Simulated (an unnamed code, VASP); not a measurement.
## Two plane-wave programs on GaN

```
CELL_PARAMETERS angstrom
3.12609 0.00000 0.00000
-1.56305 2.70727 0.00000
0.00000 0.00000 5.07842
ATOMIC_POSITIONS crystal
Ga 0.33333 0.66667 0.00000
Ga 0.66667 0.33333 0.50000
N 0.33333 0.66667 0.37500
N 0.66667 0.33333 0.87500
```

Alike in both runs: task single point; functional PBE; k mesh 6 × 6 × 4; no spin polarisation.

|  | VASP | unnamed code |
| --- | --- | --- |
| version | VASP 6.6.1 | unnamed code |
| potentials or method | VASP PAW PBE potentials, release 64 (Ga_d, N), cutoff 600 eV | plane waves, PAW |
| occupations | gaussian, width 0.01 eV | fixed |
| valence electrons in the cell | 36 | 36 |

|  | VASP | unnamed code | unnamed code less VASP |
| --- | --- | --- | --- |
| pressure (GPa) | 18.8 | 18.9 | +0.16 |
| traceless stress, the component that is largest in VASP (GPa) | 1.74 | 1.73 | -0.011 |

Run times:

|  | VASP | unnamed code |
| --- | --- | --- |
| wall time | not given | 1.6 s |
| run on | 1 core | 1 thread |
| processor | Intel Xeon 8259CL | Arm Neoverse V2 |
| launch command | `mpirun -np 1 vasp_std > vasp.out` | not recorded |

Each run was timed once on a host shared with other jobs, which can slow it. A time includes anything else that the run computed. The unnamed code was a development build. These times show the scale of the cost.
